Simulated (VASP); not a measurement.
# MgNi2S3 (I4/mmm) in VASP: notebook

Runs on MgNi2S3. Level: PBE. Tasks: single point.

Everything below comes from runs of VASP 6.6.1. Logs are shortened: lines on timing, memory, paths and dates and some standing lists are left out, and cuts for length are marked.

## 1. The cell of the first run

The structure is tetragonal, space group I4/mmm (No. 139). Conventional cell: a = 3.483 Å, b = 3.483 Å, c = 14.576 Å, α = 90.00°, β = 90.00°, γ = 90.00°. Mg (site symmetry 4/mmm) has 6 S at 2.46 to 2.58 Å within 3.3 Å. Within 3.0 Å of Ni (site symmetry 4mm) lie 6 S at 2.26 to 2.47 Å. Within 3.0 Å of S (site symmetry 4mm) lie 5 Ni at 2.26 to 2.47 Å and 1 Mg at 2.58 Å. S (site symmetry 4/mmm) has 2 Ni at 2.44 Å and 4 Mg at 2.46 Å within 3.2 Å.

## 2. Single point, PBE

File INCAR:

```
SYSTEM = MgNi2S3
  PREC = Accurate
  ENCUT = 520
  EDIFF = 1E-6
  ISMEAR = 0
  SIGMA = 0.1
  LREAL = .False.
  LASPH = .True.
  NELM = 100
  ALGO = Normal
  ISIF = 2
  LWAVE = .False.
  LCHARG = .False.
  GGA = PE
  NBANDS = 29
```

File KPOINTS:

```
regular mesh
0
Gamma
  16 16 16
  0 0 0
```

File POSCAR:

```
MgNi2S3
1.0
   -1.7416833507      1.7416833507      7.2882025625
    1.7416833507     -1.7416833507      7.2882025625
    1.7416833507      1.7416833507     -7.2882025625
Mg Ni S
1 2 3
Direct
    0.0000000000      0.0000000000      0.0000000000
    0.6675033141      0.6675033141      0.0000000000
    0.3324966859      0.3324966859      0.0000000000
    0.1772727280      0.1772727280      0.0000000000
    0.8227272720      0.8227272720      0.0000000000
    0.5000000000      0.5000000000      0.0000000000
```

Potentials or basis: VASP PAW PBE potentials, release 64 (Mg, Ni, S).

Started as:

```
> cat potpaw_PBE.64/Mg/POTCAR potpaw_PBE.64/Ni/POTCAR potpaw_PBE.64/S/POTCAR > POTCAR
> mpirun -np 1 vasp_std > vasp.out
```

OUTCAR:

```text
SYSTEM = MgNi2S3
   PREC = Accurate
   ENCUT = 520
   EDIFF = 1E-6
   ISMEAR = 0
   LREAL = .False.
   LASPH = .True.
   NELM = 100
   ISIF = 2
   GGA = PE

 ion  position               nearest neighbor table
   1  0.000  0.000  0.000-   6 2.46   6 2.46   6 2.46   6 2.46   5 2.58   4 2.58
   2  0.668  0.668  0.000-   5 2.26   6 2.44   4 2.47   4 2.47   4 2.47   4 2.47
   3  0.332  0.332  0.000-   4 2.26   6 2.44   5 2.47   5 2.47   5 2.47   5 2.47
   4  0.177  0.177  0.000-   3 2.26   2 2.47   2 2.47   2 2.47   2 2.47   1 2.58
   5  0.823  0.823  0.000-   2 2.26   3 2.47   3 2.47   3 2.47   3 2.47   1 2.58
   6  0.500  0.500  0.000-   2 2.44   3 2.44   1 2.46   1 2.46   1 2.46   1 2.46

  LATTYP: Found a body centered tetragonal cell.
 ALAT       =     3.4833667014
 C/A-ratio  =     4.1845738260

  Lattice vectors:

 A1 = (  -1.7416833507,   1.7416833507,   7.2882025625)
 A2 = (   1.7416833507,  -1.7416833507,   7.2882025625)
 A3 = (   1.7416833507,   1.7416833507,  -7.2882025625)

Analysis of symmetry for initial positions (statically):
=====================================================================
 Subroutine PRICEL returns:
 Original cell was already a primitive cell.

 Routine SETGRP: Setting up the symmetry group for a
 body centered tetragonal supercell.

 Subroutine GETGRP returns: Found 16 space group operations
 (whereof 16 operations were pure point group operations)
 out of a pool of 16 trial point group operations.

The static configuration has the point symmetry D_4h.

Analysis of symmetry for dynamics (positions and initial velocities):
=====================================================================
 Subroutine PRICEL returns:
 Original cell was already a primitive cell.

 Routine SETGRP: Setting up the symmetry group for a
 body centered tetragonal supercell.

 Subroutine GETGRP returns: Found 16 space group operations
 (whereof 16 operations were pure point group operations)
 out of a pool of 16 trial point group operations.

The dynamic configuration has the point symmetry D_4h.

 Subroutine INISYM returns: Found 16 space group operations
 (whereof 16 operations are pure point group operations),
 and found     1 'primitive' translations

----------------------------------------------------------------------------------------

                                     Primitive cell

  volume of cell :      88.4339

  direct lattice vectors                    reciprocal lattice vectors
    -1.741683351  1.741683351  7.288202563     0.000000000  0.287078590  0.068604021
     1.741683351 -1.741683351  7.288202563     0.287078590  0.000000000  0.068604021
     1.741683351  1.741683351 -7.288202563     0.287078590  0.287078590  0.000000000

  length of vectors
     7.693166993  7.693166993  7.693166993     0.295162037  0.295162037  0.405990435

  position of ions in fractional coordinates (direct lattice)
     0.000000000  0.000000000  0.000000000
     0.667503314  0.667503314  0.000000000
     0.332496686  0.332496686  0.000000000
     0.177272728  0.177272728  0.000000000
     0.822727272  0.822727272  0.000000000
     0.500000000  0.500000000  0.000000000

  ion indices of the primitive-cell ions
   primitive index   ion index
                 1           1
                 2           2
                 3           3
                 4           4
                 5           5
                 6           6

----------------------------------------------------------------------------------------

 KPOINTS: regular mesh

Automatic generation of k-mesh.
 Grid dimensions read from file:
 generate k-points for:   16   16   16

 Generating k-lattice:

  Cartesian coordinates                     Fractional coordinates (reciprocal lattice)
     0.000000000  0.017942412  0.004287751     0.062500000  0.000000000  0.000000000
     0.017942412  0.000000000  0.004287751     0.000000000  0.062500000  0.000000000
     0.017942412  0.017942412  0.000000000     0.000000000  0.000000000  0.062500000

  Length of vectors
     0.018447627  0.018447627  0.025374402

  Shift w.r.t. Gamma in fractional coordinates (k-lattice)
     0.000000000  0.000000000  0.000000000

 Subroutine IBZKPT returns following result:
 ===========================================

 Found    349 irreducible k-points:

 Following reciprocal coordinates:
            Coordinates               Weight
  0.000000  0.000000  0.000000      1.000000
  0.062500 -0.000000  0.000000      8.000000
  0.125000 -0.000000  0.000000      8.000000
  0.187500 -0.000000  0.000000      8.000000
  0.250000 -0.000000  0.000000      8.000000
  0.312500  0.000000  0.000000      8.000000
[... 16 lines left out ...]
 -0.125000  0.062500 -0.000000     16.000000
 -0.062500  0.062500  0.000000      4.000000
 [... further k-points ...]
   k-points           NKPTS =    349   k-points in BZ     NKDIM =    349   number of bands    NBANDS=     29
   number of dos      NEDOS =    301   number of ions     NIONS =      6
   total plane-waves  NPLWV = 216000
   dimension x,y,z NGX =    60 NGY =   60 NGZ =   60
   dimension x,y,z NGXF=   120 NGYF=  120 NGZF=  120
   ions per type =               1   2   3
   NGX,Y,Z   is equivalent  to a cutoff of  12.97, 12.97, 12.97 a.u.
   NGXF,Y,Z  is equivalent  to a cutoff of  25.93, 25.93, 25.93 a.u.
 SYSTEM =  MgNi2S3
   PREC   = accura    normal or accurate (medium, high low for compatibility)
   ISTART =      0    job   : 0-new  1-cont  2-samecut
   ICHARG =      2    charge: 1-file 2-atom 10-const
   ISPIN  =      1    spin polarized calculation?
   LNONCOLLINEAR =      F non collinear calculations
   LSORBIT =      F    spin-orbit coupling
   LASPH  =      T    aspherical Exc in radial PAW
   ENCUT  =  520.0 eV  38.22 Ry    6.18 a.u.  14.30 14.30 14.30*2*pi/ulx,y,z
   NELM   =    100;   NELMIN=  2; NELMDL= -5     # of ELM steps
   EDIFF  = 0.1E-05   stopping-criterion for ELM
   LREAL  =      F    real-space projection
[... 7 lines left out ...]
   TEBEG  =    0.0;   TEEND  =   0.0 temperature during run
   PSTRESS=    0.0 pullay stress
   NELECT =      40.0000    total number of electrons
   NUPDOWN=      -1.0000    fix difference up-down
   EMIN   =  10.00;   EMAX   =-10.00  energy-range for DOS
   EFERMI =   0.00;   METHOD = LEGACY
   ISMEAR =     0;   SIGMA  =   0.10  broadening in eV -4-tet -1-fermi 0-gaus
   EFERMI_NEDOS =   21; number of points for ismear=-14 and -15
   IALGO  =     38    algorithm
   IMIX   =      4    mixing-type and parameters
     AMIX     =   0.40;   BMIX     =  1.00
     AMIX_MAG =   1.60;   BMIX_MAG =  1.00
  volume/ion in A,a.u.               =      14.74        99.46
  Fermi-wavevector in a.u.,A,eV,Ry     =   1.256672  2.374765 21.486649  1.579224
  Thomas-Fermi vector in A             =   2.390368
   LORBIT       =      0    0 simple, 1 ext, 2 COOP (PROOUT), +10 PAW based schemes
   GGA     = PE    functional components
   LHFCALC =     F    Hartree Fock is set to
   AEXX    =    0.0000 exact exchange contribution
   IVDW    =     0    specifies the selected vdW correction
   LEPSILON=     F    determine dielectric tensor
   LRPA    =     F    only Hartree local field effects (RPA)
 non-spin polarized calculation
 Gauss-broadening in eV      SIGMA  =   0.10
  energy-cutoff  :      520.00
  volume of cell :       88.43
 maximum number of plane-waves:      2416
 NGX is ok and might be reduce to    60
   NGX = 29   NGY = 29   NGZ = 29

 number of electron      40.0000001 magnetization

 Free energy of the ion-electron system (eV)
  ---------------------------------------------------
  ext. energy  EPLUGINS =         0.00000000
  ---------------------------------------------------
  free energy    TOTEN  =       -28.03608289 eV

  energy without entropy =      -28.01477495  energy(sigma->0) =      -28.02542892

 E-fermi :   7.1123     XC(G=0): -11.0406

 val. band max:        7.1120534948   @ k =  -0.1875   0.4375   0.0625
 cond. band min:       7.1132298192   @ k =  -0.1250   0.3750   0.0625
 fundamental gap:      0.0011763244
 Fermi energy:         7.1122651095

 k-point     1 :       0.0000    0.0000    0.0000
  band No.  band energies     occupation
      1      -7.8983      2.00000
      2      -6.4978      2.00000
      3      -6.0774      2.00000
      4       1.2828      2.00000
      5       1.7443      2.00000
      6       3.8389      2.00000
[... 21 lines left out ...]
     28      15.6867      0.00000
     29      15.6867      0.00000

 k-point     2 :       0.0625   -0.0000    0.0000
  band No.  band energies     occupation
      1      -7.8638      2.00000
      2      -6.4884      2.00000
      3      -6.0525      2.00000
      4       1.2577      2.00000
      5       1.7306      2.00000
      6       3.6437      2.00000
[... 21 lines left out ...]
     28      15.5079      0.00000
     29      15.7189      0.00000

 k-point     3 :       0.1250   -0.0000    0.0000
  band No.  band energies     occupation
      1      -7.7615      2.00000
      2      -6.4580      2.00000
      3      -5.9862      2.00000
      4       1.1794      2.00000
      5       1.6580      2.00000
      6       3.2566      2.00000
[... 21 lines left out ...]
     28      15.1177      0.00000
     29      15.7995      0.00000

 k-point     4 :       0.1875   -0.0000    0.0000
  band No.  band energies     occupation
      1      -7.5952      2.00000
      2      -6.4040      2.00000
      3      -5.9004      2.00000
      4       1.0354      2.00000
      5       1.4619      2.00000
      6       2.8975      2.00000
[... 21 lines left out ...]
     28      14.8677      0.00000
     29      15.4667      0.00000

 k-point     5 :       0.2500   -0.0000    0.0000
  band No.  band energies     occupation
      1      -7.3720      2.00000
      2      -6.3288      2.00000
      3      -5.8254      2.00000
      4       0.8218      2.00000
      5       1.1420      2.00000
      6       2.6685      2.00000
[... 21 lines left out ...]
     28      14.8651      0.00000
     29      14.8887      0.00000
[... 510 lines left out ...]
     28      14.5639      0.00000
     29      14.6955      0.00000

 k-point    22 :      -0.1875    0.0625   -0.0000
  band No.  band energies     occupation
      1      -7.5727      2.00000
      2      -6.3464      2.00000
      3      -5.9174      2.00000
      4       1.0349      2.00000
      5       1.4413      2.00000
      6       2.9039      2.00000
[... 21 lines left out ...]
     28      14.7365      0.00000
     29      15.0191      0.00000

 k-point    23 :      -0.1250    0.0625   -0.0000
  band No.  band energies     occupation
      1      -7.7347      2.00000
      2      -6.4096      2.00000
      3      -5.9958      2.00000
      4       1.1781      2.00000
      5       1.6231      2.00000
      6       3.2403      2.00000
[... 21 lines left out ...]
     28      14.9812      0.00000
     29      15.6248      0.00000

 k-point    24 :      -0.0625    0.0625    0.0000
  band No.  band energies     occupation
      1      -7.8329      2.00000
      2      -6.4573      2.00000
      3      -6.0467      2.00000
      4       1.2462      2.00000
      5       1.6989      2.00000
      6       3.5795      2.00000
[... 21 lines left out ...]
     28      15.3347      0.00000
     29      15.7559      0.00000

 [... further k-points ...]
[... 5 lines left out ...]
  --------------------------------------------------------------------------------------
  -------------------------------------------------------------------------------------
  Total       -0.0562053     -0.0562053     -0.0433531      0.0000000      0.0000000      0.0000000
  in kB       -1.0182843     -1.0182843     -0.7854373      0.0000000      0.0000000      0.0000000
  external PRESSURE =      -0.9406686 kB  Pullay stress =       0.0000000 kB

 VOLUME and BASIS-vectors are now :
 -----------------------------------------------------------------------------
  energy-cutoff  :      520.00
  volume of cell :       88.43
      direct lattice vectors                 reciprocal lattice vectors
    -1.741683351  1.741683351  7.288202563     0.000000000  0.287078590  0.068604021
     1.741683351 -1.741683351  7.288202563     0.287078590  0.000000000  0.068604021
     1.741683351  1.741683351 -7.288202563     0.287078590  0.287078590  0.000000000

 POSITION                                       TOTAL-FORCE (eV/Angst)
 -----------------------------------------------------------------------------------
      0.00000      0.00000      0.00000        -0.000000     -0.000000     -0.000000
      0.00000      0.00000      9.72980        -0.000000     -0.000000     -0.007544
      0.00000      0.00000      4.84661         0.000000      0.000000      0.007544
      0.00000      0.00000      2.58400        -0.000000     -0.000000     -0.019041
      0.00000      0.00000     11.99241         0.000000      0.000000      0.019041
      0.00000      0.00000      7.28820        -0.000000     -0.000000     -0.000000
 -----------------------------------------------------------------------------------
    total drift:                               -0.000000      0.000000     -0.000000

  FREE ENERGIE OF THE ION-ELECTRON SYSTEM (eV)
  ---------------------------------------------------
  free  energy   TOTEN  =       -28.0360828931 eV

  energy  without entropy=      -28.0147749486  energy(sigma->0) =      -28.02542892
```

Wall time 38 min (1 thread of AMD EPYC 9R45 (Zen 5), shared host); peak memory 1.1 GiB.

Results:

```
Free energy            : -28.0361 eV
Pressure               : -0.1 GPa
Largest force          : 0.019 eV/Å
Band gap on the k mesh : zero (bands 20 and 21 overlap by 2.09 eV)
```

Forces on the atoms (eV/Å):
```
Mg   0.000  0.000  0.000
Ni   0.000  0.000 -0.008
Ni   0.000  0.000  0.008
S    0.000  0.000 -0.019
S    0.000  0.000  0.019
S    0.000  0.000  0.000
```

Levels at points of the mesh, in eV from the Fermi level:
```csv
k point,band 17,band 18,band 19,band 20,band 21,band 22,band 23,band 24
"(0.00, 0.00, 0.00)",-1.31,-1.10,-1.10,-0.89,-0.89,-0.30,3.13,3.16
"(0.50, 0.00, 0.00)",-1.08,-1.01,0.07,1.20,1.38,1.41,3.90,4.96
"(0.50, 0.50, 0.00)",-1.20,-1.10,-1.10,-1.09,-0.89,-0.85,1.82,3.79
"(0.50, 0.50, 0.50)",-0.89,-0.89,-0.71,-0.71,-0.54,-0.37,1.80,4.07
```

Caveat: the run has no spin polarisation. With open d or f shells a metallic result of PBE can be an artefact of self-interaction; +U or a hybrid may open a gap.

## 3. Single point, PBE

File INCAR:

```
PREC     = Accurate       # precision mode
ENCUT    = 520            # plane-wave cutoff, eV
EDIFF    = 1E-7           # SCF threshold, eV
ISMEAR   = 0              # smearing method
SIGMA    = 0.1            # smearing width, eV
LREAL    = False          # projectors in reciprocal space
LASPH    = True           # aspherical terms in the spheres
NELM     = 100            # most SCF steps
ALGO     = Normal         # electronic algorithm
ISIF     = 2              # what is computed and relaxed
LWAVE    = False          # write WAVECAR
LCHARG   = True           # write CHGCAR
GGA      = PE             # functional
LELF     = True           # ELF
LVHAR    = True         
NBANDS   = 29             # bands
```

File KPOINTS:

```
regular mesh
0
Gamma
  16 16 16
```

POSCAR is that of step 2.

Potentials or basis: VASP PAW PBE potentials, release 64 (Mg, Ni, S).

Started as:

```
> cat potpaw_PBE.64/Mg/POTCAR potpaw_PBE.64/Ni/POTCAR potpaw_PBE.64/S/POTCAR > POTCAR
> mpirun -np 1 vasp_std > vasp.out
```

Wall time 40 min (1 thread of AMD EPYC 9R45 (Zen 5), shared host); peak memory 1.1 GiB.

It converged, with:

```yaml
Free_energy: -28.0361 eV
Pressure: -0.1 GPa
Largest_force: 0.019 eV/Å
Band_gap_on_the_k_mesh: zero (bands 20 and 21 overlap by 2.09 eV)
```

Forces on the atoms (eV/Å):
```
Mg   0.000  0.000  0.000
Ni   0.000  0.000 -0.008
Ni   0.000  0.000  0.008
S    0.000  0.000 -0.019
S    0.000  0.000  0.019
S    0.000  0.000  0.000
```

Levels at points of the mesh, in eV from the Fermi level:
```tsv
k point	band 16	band 17	band 18	band 19	band 20	band 21	band 22	band 23	band 24	band 25
(0.00, 0.00, 0.00)	-1.35	-1.31	-1.10	-1.10	-0.89	-0.89	-0.30	3.13	3.16	3.81
(0.50, 0.00, 0.00)	-1.08	-1.08	-1.01	0.07	1.20	1.38	1.41	3.90	4.96	5.08
(0.50, 0.50, 0.00)	-1.31	-1.20	-1.10	-1.10	-1.09	-0.89	-0.85	1.82	3.79	4.48
(0.50, 0.50, 0.50)	-1.61	-0.89	-0.89	-0.71	-0.71	-0.54	-0.37	1.80	4.07	5.53
```

Caveat: the run has no spin polarisation. Spin polarisation is off, so any magnetic state and its effect on volume and gap are missing.
